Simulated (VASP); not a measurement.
## V: single point with r2SCAN

Crystal: V.

```xyz
1
Lattice="2.0714 1.1959 0.8935 -2.0714 1.1959 0.8935 0.0000 -2.3918 0.8935" Properties=species:S:1:pos:R:3 pbc="T T T"
V     0.0000    0.0000    1.3403
```

```yaml
Program: VASP 6.6.1
Task: single point
Functional: r2SCAN
Potentials_or_basis: VASP PAW PBE potentials, release 64 (V_sv)
Cutoff: 520 eV
k_mesh: 9 × 9 × 9
Occupations: gaussian, width 0.1 eV
Spin: no spin polarisation
Dipole_correction: no
Further_INCAR_settings: ALGO = Normal; EDIFF = 1e-07; NBANDS = 12
```

```json
{
 "Pressure": "0.6 GPa",
 "Band gap on the k mesh": "zero (an odd number of electrons rules out a gap without spin polarisation)"
}
```

Stress tensor (GPa, compression positive):
```
0.48 0.00 0.00
0.00 0.48 0.00
0.00 0.00 0.81
```

Levels at points of the mesh, in eV from the Fermi level:
| k point | band 3 | band 4 | band 5 | band 6 | band 7 | band 8 | band 9 | band 10 | band 11 | band 12 |
| --- | --- | --- | --- | --- | --- | --- | --- | --- | --- | --- |
| (0.00, 0.00, 0.00) | -38.38 | -38.38 | -7.08 | 0.21 | 0.21 | 0.95 | 2.76 | 2.76 | 20.90 | 20.90 |

Run time: 56 s on 1 thread of Intel(R) Xeon(R) Platinum 8375C CPU @ 2.90GHz (Ice Lake), on a shared host, peak memory 0.13 GiB.

Caveat: the PAW data sets were made with another functional, which shifts forces and pressure a little.
